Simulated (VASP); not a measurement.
# Au (Fm-3m) in VASP: further runs, part 2 of 2

VASP 6.6.1.

## 3. Single point, PBE

This run uses another cell than the first one, of 17.97 Å³/atom.

INCAR reads:

```
SYSTEM = Au
PREC     = Accurate       ! precision mode
ENCUT    = 500            ! plane-wave cutoff, eV
EDIFF    = 1E-6           ! SCF threshold, eV
ISMEAR   = 0              ! smearing method
SIGMA    = 0.1            ! smearing width, eV
LREAL    = .FALSE.        ! projectors in reciprocal space
LASPH    = .TRUE.         ! aspherical terms in the spheres
NELM     = 120            ! most SCF steps
ALGO     = Normal         ! electronic algorithm
ISIF     = 2              ! what is computed and relaxed
LWAVE    = .FALSE.        ! write WAVECAR
LCHARG   = .TRUE.         ! write CHGCAR
GGA      = PE             ! functional
LELF     = .TRUE.         ! ELF
LVHAR    = .TRUE.       
NBANDS   = 12             ! bands
GGA_COMPAT= .FALSE.
```

KPOINTS reads:

```
Automatic mesh
0
G
  18 18 18
  0 0 0
```

POSCAR reads:

```
Au
1.0
    0.0000000000      2.0790676191      2.0790676191
    2.0790676191      0.0000000000      2.0790676191
    2.0790676191      2.0790676191      0.0000000000
Au
1
Direct
    0.0000000000      0.0000000000      0.0000000000
```

Potentials or basis: VASP PAW PBE potentials, release 64 (Au).

The run is started by

```console
$ cat potpaw_PBE.64/Au/POTCAR > POTCAR
$ mpirun -np 1 vasp_std > vasp.out
```

OUTCAR:

```text
SYSTEM = Au
   PREC = Accurate
   ENCUT = 500
   EDIFF = 1E-6
   ISMEAR = 0
   LREAL = .FALSE.
   LASPH = .TRUE.
   NELM = 120
   ISIF = 2
   GGA = PE

 ion  position               nearest neighbor table
   1  0.000  0.000  0.000-

  LATTYP: Found a face centered cubic cell.
 ALAT       =     4.1581352382

  Lattice vectors:

 A1 = (   0.0000000000,   2.0790676191,   2.0790676191)
 A2 = (   2.0790676191,   0.0000000000,   2.0790676191)
 A3 = (   2.0790676191,   2.0790676191,   0.0000000000)

Analysis of symmetry for initial positions (statically):
=====================================================================
 Subroutine PRICEL returns:
 Original cell was already a primitive cell.

 Routine SETGRP: Setting up the symmetry group for a
 face centered cubic supercell.

 Subroutine GETGRP returns: Found 48 space group operations
 (whereof 48 operations were pure point group operations)
 out of a pool of 48 trial point group operations.

The static configuration has the point symmetry O_h .

Analysis of symmetry for dynamics (positions and initial velocities):
=====================================================================
 Subroutine PRICEL returns:
 Original cell was already a primitive cell.

 Routine SETGRP: Setting up the symmetry group for a
 face centered cubic supercell.

 Subroutine GETGRP returns: Found 48 space group operations
 (whereof 48 operations were pure point group operations)
 out of a pool of 48 trial point group operations.

The dynamic configuration has the point symmetry O_h .

 Subroutine INISYM returns: Found 48 space group operations
 (whereof 48 operations are pure point group operations),
 and found     1 'primitive' translations

----------------------------------------------------------------------------------------

                                     Primitive cell

  volume of cell :      17.9736

  direct lattice vectors                    reciprocal lattice vectors
     0.000000000  2.079067619  2.079067619    -0.240492419  0.240492419  0.240492419
     2.079067619  0.000000000  2.079067619     0.240492419 -0.240492419  0.240492419
     2.079067619  2.079067619  0.000000000     0.240492419  0.240492419 -0.240492419

  length of vectors
     2.940245624  2.940245624  2.940245624     0.416545088  0.416545088  0.416545088

  position of ions in fractional coordinates (direct lattice)
     0.000000000  0.000000000  0.000000000

  ion indices of the primitive-cell ions
   primitive index   ion index
                 1           1

----------------------------------------------------------------------------------------

 KPOINTS: Automatic mesh

Automatic generation of k-mesh.
 Grid dimensions read from file:
 generate k-points for:   18   18   18

 Generating k-lattice:

  Cartesian coordinates                     Fractional coordinates (reciprocal lattice)
    -0.013360690  0.013360690  0.013360690     0.055555556  0.000000000  0.000000000
     0.013360690 -0.013360690  0.013360690     0.000000000  0.055555556  0.000000000
     0.013360690  0.013360690 -0.013360690     0.000000000  0.000000000  0.055555556

  Length of vectors
     0.023141394  0.023141394  0.023141394

  Shift w.r.t. Gamma in fractional coordinates (k-lattice)
     0.000000000  0.000000000  0.000000000

 Subroutine IBZKPT returns following result:
 ===========================================

 Found    195 irreducible k-points:

 Following reciprocal coordinates:
            Coordinates               Weight
  0.000000  0.000000  0.000000      1.000000
  0.055556  0.000000  0.000000      8.000000
  0.111111  0.000000  0.000000      8.000000
  0.166667  0.000000  0.000000      8.000000
  0.222222  0.000000  0.000000      8.000000
  0.277778  0.000000  0.000000      8.000000
[... 16 lines left out ...]
 -0.277778  0.055556  0.000000     24.000000
 -0.222222  0.055556  0.000000     24.000000
 [... further k-points ...]
   k-points           NKPTS =    195   k-points in BZ     NKDIM =    195   number of bands    NBANDS=     12
   number of dos      NEDOS =    301   number of ions     NIONS =      1
   total plane-waves  NPLWV =  13824
   dimension x,y,z NGX =    24 NGY =   24 NGZ =   24
   dimension x,y,z NGXF=    48 NGYF=   48 NGZF=   48
   ions per type =               1
   NGX,Y,Z   is equivalent  to a cutoff of  13.57, 13.57, 13.57 a.u.
   NGXF,Y,Z  is equivalent  to a cutoff of  27.14, 27.14, 27.14 a.u.
 SYSTEM =  Au
   PREC   = accura    normal or accurate (medium, high low for compatibility)
   ISTART =      0    job   : 0-new  1-cont  2-samecut
   ICHARG =      2    charge: 1-file 2-atom 10-const
   ISPIN  =      1    spin polarized calculation?
   LNONCOLLINEAR =      F non collinear calculations
   LSORBIT =      F    spin-orbit coupling
   LASPH  =      T    aspherical Exc in radial PAW
   ENCUT  =  500.0 eV  36.75 Ry    6.06 a.u.   5.36  5.36  5.36*2*pi/ulx,y,z
   NELM   =    120;   NELMIN=  2; NELMDL= -5     # of ELM steps
   EDIFF  = 0.1E-05   stopping-criterion for ELM
   LREAL  =      F    real-space projection
   EDIFFG = 0.1E-04   stopping-criterion for IOM
   NSW    =      0    number of steps for IOM
   IBRION =     -1    ionic relax: 0-MD 1-quasi-New 2-CG
   NFREE  =      0    steps in history (QN), initial steepest desc. (CG)
   ISIF   =      2    stress and relaxation
   ISYM   =      2    0-nonsym 1-usesym 2-fastsym
   POTIM  = 0.5000    time-step for ionic-motion
   TEBEG  =    0.0;   TEEND  =   0.0 temperature during run
   PSTRESS=    0.0 pullay stress
   NELECT =      11.0000    total number of electrons
   NUPDOWN=      -1.0000    fix difference up-down
   EMIN   =  10.00;   EMAX   =-10.00  energy-range for DOS
   EFERMI =   0.00;   METHOD = LEGACY
   ISMEAR =     0;   SIGMA  =   0.10  broadening in eV -4-tet -1-fermi 0-gaus
   EFERMI_NEDOS =   21; number of points for ismear=-14 and -15
   IALGO  =     38    algorithm
   IMIX   =      4    mixing-type and parameters
     AMIX     =   0.40;   BMIX     =  1.00
     AMIX_MAG =   1.60;   BMIX_MAG =  1.00
  volume/ion in A,a.u.               =      17.97       121.29
  Fermi-wavevector in a.u.,A,eV,Ry     =   1.389933  2.626592 26.285272  1.931913
  Thomas-Fermi vector in A             =   2.513916
   LORBIT       =      0    0 simple, 1 ext, 2 COOP (PROOUT), +10 PAW based schemes
   GGA     = PE    functional components
   LHFCALC =     F    Hartree Fock is set to
   AEXX    =    0.0000 exact exchange contribution
   IVDW    =     0    specifies the selected vdW correction
   LEPSILON=     F    determine dielectric tensor
   LRPA    =     F    only Hartree local field effects (RPA)
 non-spin polarized calculation
 Gauss-broadening in eV      SIGMA  =   0.10
  energy-cutoff  :      500.00
  volume of cell :       17.97
 maximum number of plane-waves:       471
 NGX is ok and might be reduce to    24

 number of electron      11.0000001 magnetization

 Free energy of the ion-electron system (eV)
  ---------------------------------------------------
  ext. energy  EPLUGINS =         0.00000000
  ---------------------------------------------------
  free energy    TOTEN  =        -3.22239214 eV

  energy without entropy =       -3.22112581  energy(sigma->0) =       -3.22175897

 E-fermi :   8.5635     XC(G=0): -12.3997

 val. band max:        8.5481958959   @ k =   0.5000   0.2778   0.1111
 cond. band min:       8.5925285860   @ k =   0.5000   0.1667   0.0556
 fundamental gap:      0.0443326902
 Fermi energy:         8.5635275797

 k-point     1 :       0.0000    0.0000    0.0000
  band No.  band energies     occupation
      1      -0.6939      2.00000
      2       4.1955      2.00000
      3       4.1955      2.00000
      4       4.1955      2.00000
      5       5.5736      2.00000
      6       5.5736      2.00000
      7      23.1931      0.00000
      8      26.8859      0.00000
      9      26.8859      0.00000
     10      26.8859      0.00000
     11      31.6244      0.00000
     12      35.7037      0.00000
[... 331 lines left out ...]
 k-point    24 :      -0.2222    0.0556    0.0000
  band No.  band energies     occupation
      1       1.0268      2.00000
      2       3.9663      2.00000
      3       4.4782      2.00000
      4       4.5104      2.00000
      5       5.4944      2.00000
      6       5.9324      2.00000
      7      19.8447      0.00000
      8      24.1028      0.00000
      9      26.6291      0.00000
     10      29.0666      0.00000
     11      29.3838      0.00000
     12      30.9383      0.00000

 [... further k-points ...]
[... 5 lines left out ...]
  --------------------------------------------------------------------------------------
  -------------------------------------------------------------------------------------
  Total       -0.0284184     -0.0284184     -0.0284184      0.0000000      0.0000000      0.0000000
  in kB       -2.5332282     -2.5332282     -2.5332282      0.0000000      0.0000000      0.0000000
  external PRESSURE =      -2.5332282 kB  Pullay stress =       0.0000000 kB

 VOLUME and BASIS-vectors are now :
 -----------------------------------------------------------------------------
  energy-cutoff  :      500.00
  volume of cell :       17.97
      direct lattice vectors                 reciprocal lattice vectors
     0.000000000  2.079067619  2.079067619    -0.240492419  0.240492419  0.240492419
     2.079067619  0.000000000  2.079067619     0.240492419 -0.240492419  0.240492419
     2.079067619  2.079067619  0.000000000     0.240492419  0.240492419 -0.240492419

 POSITION                                       TOTAL-FORCE (eV/Angst)
 -----------------------------------------------------------------------------------
      0.00000      0.00000      0.00000         0.000000      0.000000      0.000000
 -----------------------------------------------------------------------------------
    total drift:                                0.000000      0.000000     -0.000000

  FREE ENERGIE OF THE ION-ELECTRON SYSTEM (eV)
  ---------------------------------------------------
  free  energy   TOTEN  =        -3.2223921418 eV

  energy  without entropy=       -3.2211258079  energy(sigma->0) =       -3.22175897
```

Run time: 28 s. Hardware: 1 thread of Intel Xeon 8481C, shared host; peak memory 0.17 GiB.

Results:

```yaml
Free_energy: -3.2224 eV
Pressure: -0.3 GPa
Band_gap_on_the_k_mesh: zero (an odd number of electrons rules out a gap without spin polarisation)
```

Levels at points of the mesh, in eV from the Fermi level:
```tsv
k point	band 4	band 5	band 6	band 7	band 8	band 9
(0.00, 0.00, 0.00)	-4.37	-2.99	-2.99	14.63	18.32	18.32
(0.50, 0.00, 0.00)	-1.90	-1.90	-0.66	2.84	14.07	16.78
(0.50, 0.50, 0.00)	-1.60	-1.60	1.22	5.40	9.90	9.90
```

Caveat: spin-orbit coupling is left out, which moves the levels of the heavy elements.

The gap in the log of VASP goes by the Fermi energy; the results here count the filled bands.